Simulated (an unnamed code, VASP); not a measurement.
**Two plane-wave programs on AgCl**

Contents of INCAR:

```
  PREC = Accurate
  ENCUT = 520
  EDIFF = 1E-8
  ISMEAR = -1
  SIGMA = 0.01
  LREAL = F
  LASPH = T
  NELM = 100
  ALGO = Normal
  ISIF = 2
  LWAVE = F
  LCHARG = F
  GGA = PE
  LEFG = T
  NBANDS = 16
```

File KPOINTS:

```
Automatic mesh
0
Gamma
  9 9 9
```

Contents of POSCAR:

```
AgCl
1.0
    3.4339730000      0.0171698650      0.0171698650
    0.0171698650      3.4339730000      0.0171698650
    0.0171698650      0.0171698650      3.4339730000
Ag Cl
1 1
Direct
    0.0000000000      0.0000000000      0.0000000000
    0.5000000000      0.5000000000      0.5000000000
```

Input for the unnamed code:

```yaml
crystal:
  lattice:
    - [3.433973, 0.017169865, 0.017169865]
    - [0.017169865, 3.433973, 0.017169865]
    - [0.017169865, 0.017169865, 3.433973]
  atoms:
    - { symbol: Ag, position: [0.0, 0.0, 0.0] }
    - { symbol: Cl, position: [0.5, 0.5, 0.5] }
kpoints:
  mp_grid: { grid: [9, 9, 9] }
scf:
  occupations: { method: fermi_dirac, width: 0.01 }
hamiltonian:
  xc: pbe
  pseudopotentials: { kind: paw }
output:
  forces: true
  stress: true
  eigenvalues: true
  efg: { contact_densities: true }
```

Change from the starting cell: equal xy, yz and zx shear strains of +1 %, PAW files.

Alike in both runs: task electric field gradients; functional PBE; k mesh 9 × 9 × 9; occupations fermi-dirac, width 0.01 eV; no spin polarisation.

|  | VASP | unnamed code |
| --- | --- | --- |
| version | VASP 6.6.1 | unnamed code |
| potentials or method | VASP PAW PBE potentials, release 64 (Ag, Cl) | PAW with the unnamed code's default frozen-core files, scalar-relativistic |
| plane-wave cutoff (eV) | 520 | 420 |
| valence electrons in the cell | 18 | 26 |

```tsv
	VASP	unnamed code	unnamed code less VASP
gap on the k mesh at the Fermi level (eV)	0.58	0.58	0.000
pressure (GPa)	-0.2	-0.1	+0.13
traceless stress, the component that is largest in VASP (GPa)	0.12	0.12	-0.002
size of Vzz on the site where it differs most (V/Å²)	4.2	3.9	-0.26
```

With one functional, cell and mesh, what is left measures potentials, basis and numerics. VASP's potentials hold 18 valence electrons a cell and the unnamed code's 26, so a difference there can come from the potentials and not from the codes.

Run times:

|  | unnamed code | VASP |
| --- | --- | --- |
| wall time | 2.2 s | not given |
| run on | 1 thread | 1 core |
| processor | Intel Xeon 6975P-C (Granite Rapids) | AMD EPYC 7R13 (Zen 3) |
| launch command | `dft run input.yaml --threads 1 --pin off --max-ram 3072MiB --backend cpu --events-out ev --progress --plain --runs-dir out` | `mpirun -np 1 vasp_std > vasp.out` |

Each time is that of a single run on a shared host, so it is rough. A run may also have computed things that aren't shown. The unnamed code was a development build.
